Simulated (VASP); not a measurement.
**AlGaN2: single point with PBE**

AlGaN2:

```
Al Ga N
1.0
    -3.17381    0.00000    0.00000
     0.00000    5.49081    0.00002
     1.58690   -2.74542   -5.13971
Al Ga N
2 2 4
Direct
  0.00194 0.33443 0.00388
  0.74946 0.41531 0.49891
  0.49870 0.83209 0.99740
  0.25121 0.91936 0.50242
  0.81545 0.15659 0.63091
  0.30679 0.63247 0.61358
  0.56228 0.23513 0.12456
  0.06017 0.72062 0.12034
```

| Quantity | Value |
| --- | --- |
| Program | VASP 6.6.1 |
| Task | single point |
| Functional | PBE |
| Potentials or basis | VASP PAW PBE potentials, release 64 (Al, Ga_d, N) |
| Cutoff | 600 eV |
| k mesh | 8 × 6 × 8 |
| Occupations | gaussian, width 0.02 eV |
| Spin | no spin polarisation |
| Dipole correction | no |
| Further INCAR settings | ALGO = Normal; EDIFF = 1e-06; NBANDS = 36 |

```yaml
Pressure: -0.2 GPa
Largest_force: 0.018 eV/Å
Band_gap_on_the_k_mesh: 2.77 eV
```

Forces in eV/Å, atoms in the order of the input:
```
Al   0.000  0.001  0.001
Al   0.000  0.000  0.000
Ga   0.000 -0.004 -0.002
Ga   0.000  0.000  0.001
N    0.000  0.013 -0.010
N    0.000 -0.014  0.011
N    0.000  0.015 -0.006
N    0.000 -0.012  0.005
```

Levels at points of the mesh, in eV from the valence-band top:
| k point | band 24 | band 25 | band 26 | band 27 | band 28 | band 29 |
| --- | --- | --- | --- | --- | --- | --- |
| (0.00, 0.00, 0.00) | -0.15 | -0.06 | 0.00 | 2.77 | 4.55 | 4.93 |
| (0.50, 0.00, 0.00) | -2.22 | -1.26 | -1.04 | 5.93 | 6.03 | 6.43 |
| (0.00, 0.50, 0.00) | -0.91 | -0.49 | -0.41 | 4.93 | 5.21 | 6.57 |
| (0.50, 0.50, 0.00) | -1.58 | -1.55 | -0.82 | 4.67 | 4.72 | 5.31 |
| (0.00, 0.00, 0.50) | -0.52 | -0.50 | -0.35 | 4.84 | 4.91 | 5.62 |
| (0.00, 0.50, 0.50) | -0.70 | -0.66 | -0.53 | 4.85 | 5.20 | 6.45 |

Wall time 13 min on 1 thread of Oxide Virtual Turin-like Processor (shared host), peak memory 0.47 GiB.

A k mesh can miss the band edges.
